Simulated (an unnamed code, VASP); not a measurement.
## Two plane-wave programs on Li

```
Li
1.0
     6.98000    0.00000    0.00000
     0.00000    6.98000    0.00000
     0.00000    0.00000    6.98000
Li
17
Direct
  0.04939 0.94396 0.89085
  0.52184 0.00257 0.99168
  0.99712 0.51700 0.01577
  0.02076 0.00946 0.50109
  0.26989 0.24766 0.23244
  0.53741 0.49735 0.02702
  0.48084 0.99308 0.52213
  0.68781 0.29958 0.35988
  0.02253 0.50841 0.48807
  0.24225 0.78719 0.22237
  0.26603 0.27318 0.75951
  0.45500 0.55086 0.47511
  0.75664 0.77126 0.25946
  0.75700 0.26762 0.75061
  0.29448 0.70479 0.77363
  0.74603 0.73116 0.72659
  0.89395 0.14431 0.12843
```

Alike in both runs: functional LDA; k mesh 3 × 3 × 3; occupations gaussian, width 0.15 eV; no spin polarisation.

The unnamed code relaxed the structure, and its values are those at the end. VASP's run is a single point on that final structure, the one shown.

|  | VASP | unnamed code |
| --- | --- | --- |
| version | VASP 6.6.1 | unnamed code |
| potentials or method | VASP PAW LDA potentials, release 64 (Li_sv) | scalar-relativistic, plane waves, PAW |
| plane-wave cutoff (eV) | 520 | 420 |
| valence electrons in the cell | 51 | 51 |

```tsv
	VASP	unnamed code	unnamed code less VASP
rms of the force components (eV/Å)	0.006	0.006	-0.0001
```

LDA's correlation is that of Perdew and Zunger in VASP and of Perdew and Wang (1992) in the unnamed code.

Noted on VASP's run: the cutoff is under 1.25 times that of the potentials, so the pressure is a little rough.

Run times:

|  | unnamed code | VASP |
| --- | --- | --- |
| wall time | 40 s | not given |
| run on | 2 threads | 1 core |
| processor | AMD EPYC 7B13 (Zen 3) | virtual AMD Turin |
| launch command | `dft run input.yaml --threads 2 --pin off --max-ram 5120MiB --backend cpu --events-out ev --progress --plain --runs-dir out` | `mpirun -np 1 vasp_std > vasp.out` |

Each run was timed once on a host shared with other jobs, which can slow it. The unnamed code's time covers its whole relaxation, of 10 steps. The unnamed code was a development build. These times show the scale of the cost.
